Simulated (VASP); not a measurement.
Crystal: MoS2.

```
CELL_PARAMETERS angstrom
1.58759 0.91660 6.19394
-1.58759 0.91660 6.19394
0.00000 -1.83319 6.19394
ATOMIC_POSITIONS crystal
Mo 0.99999 0.99999 0.99999
S 0.41700 0.41700 0.41700
S 0.24968 0.24968 0.24968
```

Base run:

```yaml
Program: VASP 6.6.1
Functional: PBE
Dispersion: D3(BJ)
Potentials_or_basis: VASP PAW PBE potentials, release 64 (Mo_sv, S)
Cutoff: 520 eV
k_mesh: 6 × 6 × 6
Occupations: gaussian, width 0.01 eV
Spin: no spin polarisation
```

Its results: band gap on the k mesh 0.97 eV (least direct gap 1.69 eV); pressure -1.6 GPa; largest force 0.105 eV/Å.

Task: The run is repeated on the same cell with these changes: dispersion from D3(BJ) to none. What comes out?

Result: Band gap on the k mesh 0.97 eV (least direct gap 1.69 eV); pressure 2.3 GPa; largest force 0.103 eV/Å.

Dispersion adds attraction, which lowers the pressure at fixed volume and, as a term added to the energy, leaves the levels alone.

A k mesh can miss the band edges.

Wall time of the runs with 3 atoms in the input: PBE single point, 2.2 min; PBE+D3(BJ) single point, 2.2 min. They ran on one MPI rank of AMD EPYC 7R43 (Zen 3). Launch command: `mpirun -np 1 vasp_std > vasp.out`. Each time covers all that its run computed. The hosts were shared with other jobs, which can slow a run.
